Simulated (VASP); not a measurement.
# Ge (Fd-3m) in VASP: a series of runs

The runs below take Ge through single point, with PBEsol.

Everything below comes from runs of VASP 6.6.1. Logs are shortened: lines on timing, memory, paths and dates and some standing lists are left out, and cuts for length are marked.

**Measured values to compare with.**

From “Electronic and optical properties of SixGe1-x-ySny alloys lattice-matched to Ge”, 2021, arxiv:2109.02782, for a bulk crystal of Ge at 293 K: band gap 0.666 eV (indirect).

How close the calculation comes is told below.

## (1) The cell of the first run

It takes space group Fd-3m (No. 227, cubic). The conventional cell has a = 5.677 Å, b = 5.677 Å, c = 5.677 Å, α = 90.00°, β = 90.00°, γ = 90.00°. Within 3.2 Å of Ge (site symmetry -43m) lie 4 Ge at 2.46 Å.

## (2) Single point, PBEsol

Contents of INCAR:

```
SYSTEM = Ge
PREC = Accurate
ENCUT = 500
EDIFF = 1E-6
ISMEAR = 1
SIGMA = 0.1
LREAL = .FALSE.
LASPH = .TRUE.
NELM = 120
ALGO = Normal
ISIF = 2
LWAVE = .FALSE.
LCHARG = .TRUE.
GGA = PS
LELF = .TRUE.
LVHAR = .TRUE.
NBANDS = 21
GGA_COMPAT = .FALSE.
```

Contents of KPOINTS:

```
regular mesh
0
G
  6 6 6
  0 0 0
```

Contents of POSCAR:

```
Ge
1.0
    0.0000000000      2.8383084411      2.8383084411
    2.8383084411      0.0000000000      2.8383084411
    2.8383084411      2.8383084411      0.0000000000
Ge
2
Direct
    0.0000000000      0.0000000000      0.0000000000
    0.2500000000      0.2500000000      0.2500000000
```

Potentials or basis: VASP PAW PBE potentials, release 64 (Ge_d).

Started as:

```
$ cat potpaw_PBE.64/Ge_d/POTCAR > POTCAR
$ mpirun -np 1 vasp_std > vasp.out
```

OUTCAR:

```text
SYSTEM = Ge
   PREC = Accurate
   ENCUT = 500
   EDIFF = 1E-6
   ISMEAR = 1
   LREAL = .FALSE.
   LASPH = .TRUE.
   NELM = 120
   ISIF = 2
   GGA = PS

 ion  position               nearest neighbor table
   1  0.000  0.000  0.000-   2 2.46   2 2.46   2 2.46   2 2.46
   2  0.250  0.250  0.250-   1 2.46   1 2.46   1 2.46   1 2.46

  LATTYP: Found a face centered cubic cell.
 ALAT       =     5.6766168822

  Lattice vectors:

 A1 = (   0.0000000000,   2.8383084411,   2.8383084411)
 A2 = (   2.8383084411,   0.0000000000,   2.8383084411)
 A3 = (   2.8383084411,   2.8383084411,   0.0000000000)

Analysis of symmetry for initial positions (statically):
=====================================================================
 Subroutine PRICEL returns:
 Original cell was already a primitive cell.

 Routine SETGRP: Setting up the symmetry group for a
 face centered cubic supercell.

 Subroutine GETGRP returns: Found 48 space group operations
 (whereof 24 operations were pure point group operations)
 out of a pool of 48 trial point group operations.

The static configuration has the point symmetry T_d .
 The point group associated with its full space group is O_h .

Analysis of symmetry for dynamics (positions and initial velocities):
=====================================================================
 Subroutine PRICEL returns:
 Original cell was already a primitive cell.

 Routine SETGRP: Setting up the symmetry group for a
 face centered cubic supercell.

 Subroutine GETGRP returns: Found 48 space group operations
 (whereof 24 operations were pure point group operations)
 out of a pool of 48 trial point group operations.

The dynamic configuration has the point symmetry T_d .
 The point group associated with its full space group is O_h .

 Subroutine INISYM returns: Found 48 space group operations
 (whereof 24 operations are pure point group operations),
 and found     1 'primitive' translations

----------------------------------------------------------------------------------------

                                     Primitive cell

  volume of cell :      45.7308

  direct lattice vectors                    reciprocal lattice vectors
     0.000000000  2.838308441  2.838308441    -0.176161263  0.176161263  0.176161263
     2.838308441  0.000000000  2.838308441     0.176161263 -0.176161263  0.176161263
     2.838308441  2.838308441  0.000000000     0.176161263  0.176161263 -0.176161263

  length of vectors
     4.013974292  4.013974292  4.013974292     0.305120258  0.305120258  0.305120258

  position of ions in fractional coordinates (direct lattice)
     0.000000000  0.000000000  0.000000000
     0.250000000  0.250000000  0.250000000

  ion indices of the primitive-cell ions
   primitive index   ion index
                 1           1
                 2           2

----------------------------------------------------------------------------------------

 KPOINTS: regular mesh

Automatic generation of k-mesh.
 Grid dimensions read from file:
 generate k-points for:    6    6    6

 Generating k-lattice:

  Cartesian coordinates                     Fractional coordinates (reciprocal lattice)
    -0.029360211  0.029360211  0.029360211     0.166666667  0.000000000  0.000000000
     0.029360211 -0.029360211  0.029360211     0.000000000  0.166666667  0.000000000
     0.029360211  0.029360211 -0.029360211     0.000000000  0.000000000  0.166666667

  Length of vectors
     0.050853376  0.050853376  0.050853376

  Shift w.r.t. Gamma in fractional coordinates (k-lattice)
     0.000000000  0.000000000  0.000000000

 Subroutine IBZKPT returns following result:
 ===========================================

 Found     16 irreducible k-points:

 Following reciprocal coordinates:
            Coordinates               Weight
  0.000000  0.000000  0.000000      1.000000
  0.166667  0.000000  0.000000      8.000000
  0.333333  0.000000  0.000000      8.000000
  0.500000  0.000000  0.000000      4.000000
  0.166667  0.166667  0.000000      6.000000
  0.333333  0.166667  0.000000     24.000000
[... 8 lines left out ...]
 -0.333333  0.333333  0.166667     24.000000
 -0.333333  0.500000  0.166667     12.000000
   k-points           NKPTS =     16   k-points in BZ     NKDIM =     16   number of bands    NBANDS=     21
   number of dos      NEDOS =    301   number of ions     NIONS =      2
   total plane-waves  NPLWV =  27000
   dimension x,y,z NGX =    30 NGY =   30 NGZ =   30
   dimension x,y,z NGXF=    60 NGYF=   60 NGZF=   60
   ions per type =               2
   NGX,Y,Z   is equivalent  to a cutoff of  12.43, 12.43, 12.43 a.u.
   NGXF,Y,Z  is equivalent  to a cutoff of  24.85, 24.85, 24.85 a.u.
 SYSTEM =  Ge
   PREC   = accura    normal or accurate (medium, high low for compatibility)
   ISTART =      0    job   : 0-new  1-cont  2-samecut
   ICHARG =      2    charge: 1-file 2-atom 10-const
   ISPIN  =      1    spin polarized calculation?
   LNONCOLLINEAR =      F non collinear calculations
   LSORBIT =      F    spin-orbit coupling
   LASPH  =      T    aspherical Exc in radial PAW
   ENCUT  =  500.0 eV  36.75 Ry    6.06 a.u.   7.32  7.32  7.32*2*pi/ulx,y,z
   NELM   =    120;   NELMIN=  2; NELMDL= -5     # of ELM steps
   EDIFF  = 0.1E-05   stopping-criterion for ELM
   LREAL  =      F    real-space projection
   EDIFFG = 0.1E-04   stopping-criterion for IOM
   NSW    =      0    number of steps for IOM
   IBRION =     -1    ionic relax: 0-MD 1-quasi-New 2-CG
   NFREE  =      0    steps in history (QN), initial steepest desc. (CG)
   ISIF   =      2    stress and relaxation
   ISYM   =      2    0-nonsym 1-usesym 2-fastsym
   POTIM  = 0.5000    time-step for ionic-motion
   TEBEG  =    0.0;   TEEND  =   0.0 temperature during run
   PSTRESS=    0.0 pullay stress
   NELECT =      28.0000    total number of electrons
   NUPDOWN=      -1.0000    fix difference up-down
   EMIN   =  10.00;   EMAX   =-10.00  energy-range for DOS
   EFERMI =   0.00;   METHOD = LEGACY
   ISMEAR =     1;   SIGMA  =   0.10  broadening in eV -4-tet -1-fermi 0-gaus
   EFERMI_NEDOS =   21; number of points for ismear=-14 and -15
   IALGO  =     38    algorithm
   IMIX   =      4    mixing-type and parameters
     AMIX     =   0.40;   BMIX     =  1.00
     AMIX_MAG =   1.60;   BMIX_MAG =  1.00
  volume/ion in A,a.u.               =      22.87       154.30
  Fermi-wavevector in a.u.,A,eV,Ry     =   1.390138  2.626980 26.293037  1.932484
  Thomas-Fermi vector in A             =   2.514102
   LORBIT       =      0    0 simple, 1 ext, 2 COOP (PROOUT), +10 PAW based schemes
   GGA     = PS    functional components
   LHFCALC =     F    Hartree Fock is set to
   AEXX    =    0.0000 exact exchange contribution
   IVDW    =     0    specifies the selected vdW correction
   LEPSILON=     F    determine dielectric tensor
   LRPA    =     F    only Hartree local field effects (RPA)
 non-spin polarized calculation
 Methfessel and Paxton  Order N= 1 SIGMA  =   0.10
  energy-cutoff  :      500.00
  volume of cell :       45.73
 maximum number of plane-waves:      1211
 NGX is ok and might be reduce to    30

 number of electron      28.0000014 magnetization

 Free energy of the ion-electron system (eV)
  ---------------------------------------------------
  ext. energy  EPLUGINS =         0.00000000
  ---------------------------------------------------
  free energy    TOTEN  =        -9.82750919 eV

  energy without entropy =       -9.82724117  energy(sigma->0) =       -9.82741985

 E-fermi :   4.7908     XC(G=0): -10.0750

 val. band max:        4.7757810480   @ k =   0.0000   0.0000   0.0000
 cond. band min:       4.8661496334   @ k =   0.5000   0.0000   0.0000
 fundamental gap:      0.0903685854
 Fermi energy:         4.7907895061

 k-point     1 :       0.0000    0.0000    0.0000
  band No.  band energies     occupation
      1     -19.9698      2.00000
      2     -19.9698      2.00000
      3     -19.9698      2.00000
      4     -19.9341      2.00000
      5     -19.9341      2.00000
      6     -19.7272      2.00000
[... 13 lines left out ...]
     20      14.2231      0.00000
     21      14.2231      0.00000

 k-point     2 :       0.1667    0.0000    0.0000
  band No.  band energies     occupation
      1     -19.9814      2.00000
      2     -19.9814      2.00000
      3     -19.9655      2.00000
      4     -19.9171      2.00000
      5     -19.9171      2.00000
      6     -19.7441      2.00000
[... 13 lines left out ...]
     20      13.0600      0.00000
     21      13.0600      0.00000

 k-point     3 :       0.3333    0.0000    0.0000
  band No.  band energies     occupation
      1     -19.9914      2.00000
      2     -19.9914      2.00000
      3     -19.9568      2.00000
      4     -19.8983      2.00000
      5     -19.8983      2.00000
      6     -19.7582      2.00000
[... 13 lines left out ...]
     20      13.6737      0.00000
     21      13.6737      0.00000

 k-point     4 :       0.5000    0.0000    0.0000
  band No.  band energies     occupation
      1     -19.9937      2.00000
      2     -19.9937      2.00000
      3     -19.9524      2.00000
      4     -19.8930      2.00000
      5     -19.8930      2.00000
      6     -19.7614      2.00000
[... 13 lines left out ...]
     20      15.6766      0.00000
     21      15.8838      0.00000

 k-point     5 :       0.1667    0.1667    0.0000
  band No.  band energies     occupation
      1     -19.9791      2.00000
      2     -19.9791      2.00000
      3     -19.9785      2.00000
      4     -19.9187      2.00000
      5     -19.8974      2.00000
      6     -19.7772      2.00000
[... 13 lines left out ...]
     20      12.9744      0.00000
     21      14.6926      0.00000

 k-point     6 :       0.3333    0.1667    0.0000
  band No.  band energies     occupation
      1     -19.9989      2.00000
      2     -19.9893      2.00000
      3     -19.9592      2.00000
      4     -19.8986      2.00000
      5     -19.8724      2.00000
      6     -19.8021      2.00000
[... 13 lines left out ...]
     20      14.3306      0.00000
     21      14.9921      0.00000

 k-point     7 :       0.5000    0.1667    0.0000
  band No.  band energies     occupation
      1     -20.0100      2.00000
      2     -19.9971      2.00000
      3     -19.9361      2.00000
      4     -19.8799      2.00000
      5     -19.8717      2.00000
      6     -19.7971      2.00000
[... 13 lines left out ...]
     20      15.6245      0.00000
     21      15.9125      0.00000

 k-point     8 :      -0.3333    0.1667    0.0000
  band No.  band energies     occupation
      1     -20.0066      2.00000
      2     -20.0004      2.00000
      3     -19.9322      2.00000
      4     -19.8915      2.00000
      5     -19.8723      2.00000
      6     -19.7843      2.00000
[... 13 lines left out ...]
     20      13.7529      0.00000
     21      15.6427      0.00000

 k-point     9 :      -0.1667    0.1667    0.0000
  band No.  band energies     occupation
      1     -19.9949      2.00000
      2     -19.9904      2.00000
      3     -19.9537      2.00000
      4     -19.9080      2.00000
      5     -19.8905      2.00000
      6     -19.7714      2.00000
[... 13 lines left out ...]
     20      13.9584      0.00000
     21      14.0313      0.00000

 k-point    10 :       0.3333    0.3333    0.0000
  band No.  band energies     occupation
      1     -19.9956      2.00000
      2     -19.9956      2.00000
      3     -19.9648      2.00000
      4     -19.8772      2.00000
      5     -19.8500      2.00000
      6     -19.8324      2.00000
[... 13 lines left out ...]
     20      16.1059      0.00000
     21      16.4063      0.00000

 k-point    11 :       0.5000    0.3333    0.0000
  band No.  band energies     occupation
      1     -20.0124      2.00000
      2     -20.0016      2.00000
      3     -19.9316      2.00000
      4     -19.8683      2.00000
      5     -19.8515      2.00000
      6     -19.8127      2.00000
[... 13 lines left out ...]
     20      16.3484      0.00000
     21      16.5884      0.00000

 k-point    12 :      -0.3333    0.3333    0.0000
  band No.  band energies     occupation
      1     -20.0206      2.00000
      2     -20.0042      2.00000
      3     -19.9163      2.00000
      4     -19.8476      2.00000
      5     -19.8417      2.00000
      6     -19.8283      2.00000
[... 13 lines left out ...]
     20      13.6286      0.00000
     21      18.1358      0.00000

 k-point    13 :       0.5000    0.5000    0.0000
  band No.  band energies     occupation
      1     -20.0030      2.00000
      2     -20.0030      2.00000
      3     -19.9188      2.00000
      4     -19.9188      2.00000
      5     -19.8217      2.00000
      6     -19.8217      2.00000
[... 13 lines left out ...]
     20      16.1880      0.00000
     21      17.5068      0.00000

 k-point    14 :       0.5000    0.3333    0.1667
  band No.  band energies     occupation
      1     -20.0083      2.00000
      2     -20.0053      2.00000
      3     -19.9313      2.00000
      4     -19.8783      2.00000
      5     -19.8448      2.00000
      6     -19.8287      2.00000
[... 13 lines left out ...]
     20      14.5769      0.00000
     21      17.0097      0.00000

 k-point    15 :      -0.3333    0.3333    0.1667
  band No.  band energies     occupation
      1     -20.0182      2.00000
      2     -20.0081      2.00000
      3     -19.9096      2.00000
      4     -19.8606      2.00000
      5     -19.8385      2.00000
      6     -19.8306      2.00000
[... 13 lines left out ...]
     20      16.4395      0.00000
     21      16.5823      0.00000

 k-point    16 :      -0.3333    0.5000    0.1667
  band No.  band energies     occupation
      1     -20.0137      2.00000
      2     -20.0137      2.00000
      3     -19.8897      2.00000
      4     -19.8897      2.00000
      5     -19.8252      2.00000
      6     -19.8252      2.00000
[... 13 lines left out ...]
     20      15.6878      0.00000
     21      17.5942      0.00000

------------------------ aborting loop because EDIFF is reached ----------------------------------------

  FORCE on cell =-STRESS in cart. coord.  units (eV):
  Direction    XX          YY          ZZ          XY          YZ          ZX
  --------------------------------------------------------------------------------------
  -------------------------------------------------------------------------------------
  Total       -0.0179422     -0.0179422     -0.0179422      0.0000000      0.0000000      0.0000000
  in kB       -0.6286035     -0.6286035     -0.6286035      0.0000000      0.0000000      0.0000000
  external PRESSURE =      -0.6286035 kB  Pullay stress =       0.0000000 kB

 VOLUME and BASIS-vectors are now :
 -----------------------------------------------------------------------------
  energy-cutoff  :      500.00
  volume of cell :       45.73
      direct lattice vectors                 reciprocal lattice vectors
     0.000000000  2.838308441  2.838308441    -0.176161263  0.176161263  0.176161263
     2.838308441  0.000000000  2.838308441     0.176161263 -0.176161263  0.176161263
     2.838308441  2.838308441  0.000000000     0.176161263  0.176161263 -0.176161263

 POSITION                                       TOTAL-FORCE (eV/Angst)
 -----------------------------------------------------------------------------------
      0.00000      0.00000      0.00000         0.000000      0.000000      0.000000
      1.41915      1.41915      1.41915        -0.000000     -0.000000     -0.000000
 -----------------------------------------------------------------------------------
    total drift:                                0.000000     -0.000000      0.000000

  FREE ENERGIE OF THE ION-ELECTRON SYSTEM (eV)
  ---------------------------------------------------
  free  energy   TOTEN  =        -9.8275091940 eV

  energy  without entropy=       -9.8272411675  energy(sigma->0) =       -9.82741985
```

Wall time 15 s (1 thread of Intel Xeon 8481C, shared host); peak memory 0.16 GiB.

Results:

```yaml
Free_energy: -9.8275 eV
Pressure: -0.1 GPa
Band_gap_on_the_k_mesh: zero (filled and empty bands touch)
```

Levels at points of the mesh, in eV from the Fermi level:
| k point | band 12 | band 13 | band 14 | band 15 | band 16 | band 17 |
| --- | --- | --- | --- | --- | --- | --- |
| (0.00, 0.00, 0.00) | -0.11 | -0.01 | -0.01 | -0.01 | 2.51 | 2.51 |
| (0.50, 0.00, 0.00) | -7.60 | -1.41 | -1.41 | 0.08 | 3.69 | 3.69 |
| (0.50, 0.50, 0.00) | -8.88 | -3.07 | -3.07 | 0.66 | 0.66 | 9.39 |

Caveat: semilocal functionals underestimate gaps, and a narrow one can read as zero; the PAW data sets were made with another functional, which shifts forces and pressure a little.

## (3) Single point, PBEsol

This run uses another cell than the first one, of 23.54 Å³/atom.

Contents of INCAR:

```
SYSTEM = Ge
PREC     = Accurate       ! precision mode
ENCUT    = 500            ! plane-wave cutoff, eV
EDIFF    = 1E-6           ! SCF threshold, eV
ISMEAR   = 1              ! smearing method
SIGMA    = 0.1            ! smearing width, eV
LREAL    = .FALSE.        ! projectors in reciprocal space
LASPH    = .TRUE.         ! aspherical terms in the spheres
NELM     = 120            ! most SCF steps
ALGO     = Normal         ! electronic algorithm
ISIF     = 2              ! what is computed and relaxed
LWAVE    = .FALSE.        ! write WAVECAR
LCHARG   = .FALSE.        ! write CHGCAR
GGA      = PS             ! functional
NBANDS   = 21             ! bands
GGA_COMPAT= .FALSE.
```

Contents of KPOINTS:

```
Automatic mesh
0
G
  6 6 6
  0 0 0
```

Contents of POSCAR:

```
Ge
1.0
    0.0000000000      2.8661367691      2.8661367691
    2.8661367691      0.0000000000      2.8661367691
    2.8661367691      2.8661367691      0.0000000000
Ge
2
Direct
    0.0000000000      0.0000000000      0.0000000000
    0.2500000000      0.2500000000      0.2500000000
```

Potentials or basis: VASP PAW PBE potentials, release 64 (Ge_d).

Started as:

```
$ cat potpaw_PBE.64/Ge_d/POTCAR > POTCAR
$ mpirun -np 1 vasp_std > vasp.out
```

Wall time 8.2 s (1 thread of Intel Xeon 8481C, shared host); peak memory 0.16 GiB.

It converged, with:

- Free energy: -9.8201 eV
- Pressure: -2.2 GPa
- Band gap on the k mesh: zero (filled and empty bands touch)

Levels at points of the mesh, in eV from the Fermi level:
| k point | band 11 | band 12 | band 13 | band 14 | band 15 | band 16 | band 17 | band 18 |
| --- | --- | --- | --- | --- | --- | --- | --- | --- |
| (0.00, 0.00, 0.00) | -12.48 | -0.33 | 0.02 | 0.02 | 0.02 | 2.53 | 2.53 | 2.53 |
| (0.50, 0.00, 0.00) | -10.48 | -7.43 | -1.33 | -1.33 | 0.03 | 3.71 | 3.71 | 6.96 |
| (0.50, 0.50, 0.00) | -8.73 | -8.73 | -2.93 | -2.93 | 0.73 | 0.73 | 9.19 | 9.19 |

Caveat: semilocal functionals underestimate gaps, and a narrow one can read as zero; the PAW data sets were made with another functional, which shifts forces and pressure a little.

## (4) Against experiment

Step 2. Measured gap of Ge: 0.666 eV (indirect; 293 K; “Electronic and optical properties of SixGe1-x-ySny alloys lattice-matched to Ge”, 2021, arxiv:2109.02782). This calculation gives 0.00 eV (-0.67 eV). 3 values of this kind are on record (0.666 to 0.807 eV); this one was drawn at random among those near their median. Spin-orbit coupling on Ge is left out. The value is that of PBEsol on a finite k mesh, which can miss the band edges, without temperature or zero-point motion. Semilocal functionals fall short of measured gaps as a rule.

The gap in the log of VASP goes by the Fermi energy; the results here count the filled bands.